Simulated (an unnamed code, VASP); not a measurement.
Given: the input of a run of the unnamed code on PbS.

input.yaml

```yaml
crystal:
  lattice:
    - [2.079952695, -5.991296865, 0.0]
    - [2.079952695, 5.991296865, 0.0]
    - [0.0, 0.0, 4.27932094]
  atoms:
    - { symbol: Pb, position: [0.13056335, 0.86943665, 0.25] }
    - { symbol: Pb, position: [0.86943665, 0.13056335, 0.75] }
    - { symbol: S, position: [0.35479709, 0.64520291, 0.25] }
    - { symbol: S, position: [0.64520291, 0.35479709, 0.75] }
hamiltonian:
  xc: blyp
  pseudopotentials: { kind: paw }
  dispersion: d3bj
kpoints:
  mp_grid: { grid: [7, 7, 6] }
scf:
  occupations: { method: fermi_dirac, width: 0.05 }
output:
  forces: true
  stress: true
relax:
  f_tol: 0.01
  max_steps: 40
  cell: { stress_tol: 0.05 }
```

Potentials or basis: unnamed-code PAW.

The run is started by

```console
$ dft run input.yaml --threads 2 --pin off --max-ram 5120MiB --backend cpu --events-out ev --progress --plain --runs-dir out
```

Question: Set up the same calculation for VASP 6.6.1. Potentials there: VASP PAW PBE potentials, release 64 (Pb_d, S).

Answer: As run (the cutoff follows the program's own potentials):

File INCAR:

```
SYSTEM = PbS
  PREC = Accurate
  ENCUT = 600
  EDIFF = 1E-6
  ISMEAR = -1
  SIGMA = 0.05
  LREAL = .FALSE.
  LASPH = .TRUE.
  NELM = 80
  ALGO = Normal
  ISIF = 3
  LWAVE = .FALSE.
  LCHARG = .FALSE.
  GGA = B5
  ALDAX = 1.0
  AGGAX = 1.0
  AGGAC = 1.0
  ALDAC = 0.0
  IVDW = 12
  VDW_S6 = 1.0
  VDW_S8 = 2.6996
  VDW_A1 = 0.4298
  VDW_A2 = 4.2359
  IBRION = 2
  NSW = 60
  EDIFFG = -0.01
```

KPOINTS

```
Automatic mesh
0
G
  7 7 6
  0 0 0
```

POSCAR

```
PbS
1.0
    2.0799526950     -5.9912968650      0.0000000000
    2.0799526950      5.9912968650      0.0000000000
    0.0000000000      0.0000000000      4.2793209400
Pb S
2 2
Direct
    0.1305633500      0.8694366500      0.2500000000
    0.8694366500      0.1305633500      0.7500000000
    0.3547970900      0.6452029100      0.2500000000
    0.6452029100      0.3547970900      0.7500000000
```

Potentials or basis: VASP PAW PBE potentials, release 64 (Pb_d, S).

Launch:

```bash
$ cat potpaw_PBE.64/Pb_d/POTCAR potpaw_PBE.64/S/POTCAR > POTCAR
$ mpirun -np 1 vasp_std > vasp.out
```

Both were run:

|  | VASP | unnamed code | unnamed code less VASP |
| --- | --- | --- | --- |
| relaxed volume (Å³/atom) | 25.98 | 25.94 | -0.033 |
| relaxed length of the cell vector where the two differ most in proportion (Å) | 6.205 | 6.203 | -0.0023 |

VASP's potentials were made for PBE, not for BLYP.

Neither program's run includes spin-orbit coupling. Noted on the unnamed code's run: odd divisions of the mesh miss points on the zone boundary, where band edges often lie, so the gap on the mesh can be too wide; the plane-wave basis is chosen anew once the cell has moved, so the energies of steps on either side of that aren't comparable.

How long it took:

|  | unnamed code | VASP |
| --- | --- | --- |
| wall time | 30 s | not given |
| run on | 2 threads | 1 core |
| processor | Arm Neoverse V2 | Intel Xeon 6975P-C (Granite Rapids) |
| launch command | `dft run input.yaml --threads 2 --pin off --max-ram 5120MiB --backend cpu --events-out ev --progress --plain --runs-dir out` | `mpirun -np 1 vasp_std > vasp.out` |

Each run was timed once on a host shared with other jobs, which can slow it. The unnamed code's time covers its whole relaxation, of 8 steps. The unnamed code was a development build.
